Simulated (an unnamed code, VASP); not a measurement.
## LaSI in VASP and in the unnamed code

```xyz
3
Lattice="4.2391 0.0000 0.0000 -2.1196 3.6712 0.0000 0.0000 0.0000 32.0000" Properties=species:S:1:pos:R:3 pbc="T T T"
La    0.0000    0.0000   16.3294
S     0.0000    2.4475   17.6415
I     0.0000    2.4475   14.0291
```

Alike in both runs: functional PBE; dispersion D3(BJ); k mesh 6 × 6 × 1; occupations gaussian, width 0.1 eV; no spin polarisation.

The unnamed code relaxed the structure, and its values are those at the end. VASP's run is a single point on that final structure, the one shown.

|  | VASP | unnamed code |
| --- | --- | --- |
| version | VASP 6.6.1 | unnamed code |
| potentials or method | VASP PAW PBE potentials, release 64 (La, S, I) | scalar-relativistic, plane waves, PAW |
| plane-wave cutoff (eV) | 400 | 420 |
| valence electrons in the cell | 24 | 34 |

```csv
,VASP,unnamed code,unnamed code less VASP
gap on the k mesh at the Fermi level (eV),2.62,2.61,-0.009
least direct gap on the mesh (eV),2.62,2.61,-0.009
rms of the force components (eV/Å),0.003,0.000,-0.0032
```

VASP's potentials hold 24 valence electrons a cell and the unnamed code's 34, so a difference there can come from the potentials and not from the codes.

Spin-orbit coupling is off throughout.

Time and hardware:

- unnamed code: 45 s of wall time on 2 threads of an Arm Neoverse V1, started by `dft run input.yaml --threads 2 --pin off --max-ram 5632MiB --backend cpu --events-out ev --progress --plain --runs-dir out`.

Each time is that of a single run on a host shared with other jobs, which can slow it. The unnamed code's time covers its whole relaxation, of 8 steps. The unnamed code was a development build.
